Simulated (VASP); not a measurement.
Crystal: AlBH6.

```xyz
8
Lattice="4.5560 0.0000 0.0000 2.1757 4.0563 0.0000 0.0184 2.4789 4.2591" Properties=species:S:1:pos:R:3 pbc="T T T"
Al    0.0000    0.0000    0.0000
B     2.2872    1.2395    2.1296
H     5.3106    4.0909    1.0475
H     1.4395    2.4443    3.2117
H     3.8584    3.9591    3.1356
H     2.8917    2.5761    1.1235
H     0.8042    1.1484    1.0611
H     5.9458    5.3868    3.1980
```

- Program: VASP 6.6.1
- Task: relaxation of cell and atoms
- Functional: PBEsol
- Potentials or basis: VASP PAW PBE potentials, release 64 (Al, B, H)
- Cutoff: 600 eV
- k mesh: 6 × 6 × 6
- Occupations: fermi-dirac, width 0.03 eV
- Spin: no spin polarisation

At the start: pressure -16.9 GPa; volume 9.84 Å³/atom.

How do energy, volume and symmetry change on relaxing?

Over 22 steps the energy falls by 424.8 meV/atom and the volume is 6.20 Å³/atom (-37.0 %); space group P-1 (No. 2, to 0.1 Å) before, R-3 (No. 148, to 0.1 Å).

The path:
| step | energy change (eV) | largest force (eV/Å) | pressure (GPa) | volume (Å³) |
| --- | --- | --- | --- | --- |
| 1 | 0.0000 | 1.6765 | -16.89 | 78.71 |
| 2 | -1.7750 | 1.6129 | -14.61 | 67.46 |
| 3 | -1.1955 | 5.2432 | 46.89 | 40.13 |
| 4 | -2.8923 | 1.2254 | -7.22 | 57.18 |
| 5 | -3.1351 | 0.8212 | 10.90 | 47.79 |
| 6 | -3.2336 | 0.8784 | 2.24 | 51.22 |
| 7 | -3.2366 | 0.8314 | 3.55 | 50.62 |
| 8 | -3.3474 | 0.4358 | 1.97 | 51.17 |
| 9 | -3.3474 | 0.4408 | 1.96 | 51.17 |
| 10 | -3.3731 | 0.1327 | -0.57 | 52.01 |
| 11 | -3.3744 | 0.0898 | -1.26 | 52.27 |
| 12 | -3.3808 | 0.0686 | -0.86 | 51.88 |
| 13 | -3.3871 | 0.0725 | 0.15 | 51.06 |
| 14 | -3.3900 | 0.0536 | -0.06 | 50.95 |
| 15 | -3.3922 | 0.1085 | -0.49 | 50.75 |
| 16 | -3.3940 | 0.0738 | -0.34 | 50.52 |
| 17 | -3.3952 | 0.0620 | -0.07 | 50.15 |
| 18 | -3.3963 | 0.0433 | -0.06 | 50.00 |
| 19 | -3.3974 | 0.0260 | -0.01 | 49.67 |
| 20 | -3.3978 | 0.0188 | 0.01 | 49.63 |
| 21 | -3.3979 | 0.0172 | 0.03 | 49.59 |
| 22 | -3.3980 | 0.0095 | -0.04 | 49.60 |

Final structure:
```yaml
crystal:
  lattice:
    - [4.00079, 0.05566, -0.04589]
    - [1.95674, 3.49676, 0.06951]
    - [0.00574, 2.21938, 3.63190]
  atoms:
    - { symbol: Al, position: [0.00000, 0.00000, 0.00000] }
    - { symbol: B, position: [0.50000, 0.00000, 0.50000] }
    - { symbol: H, position: [0.71449, 0.85847, 0.27739] }
    - { symbol: H, position: [0.28551, 0.14153, 0.72261] }
    - { symbol: H, position: [0.57308, 0.56299, 0.72309] }
    - { symbol: H, position: [0.42692, 0.43701, 0.27691] }
    - { symbol: H, position: [0.13544, 0.15055, 0.27707] }
    - { symbol: H, position: [0.86456, 0.84945, 0.72293] }
```

Caveat: the volume moved by over 15 % at a fixed basis, so the end points are rough; the PAW data sets were made with another functional, which shifts forces and pressure a little.

Run time: the PBEsol cell relaxation behind this (8 atoms in its input) needed 19 min (wall time) on one MPI rank of Intel Xeon 6975P-C (Granite Rapids). The command was `mpirun -np 1 vasp_std > vasp.out`. The host was shared with other jobs.
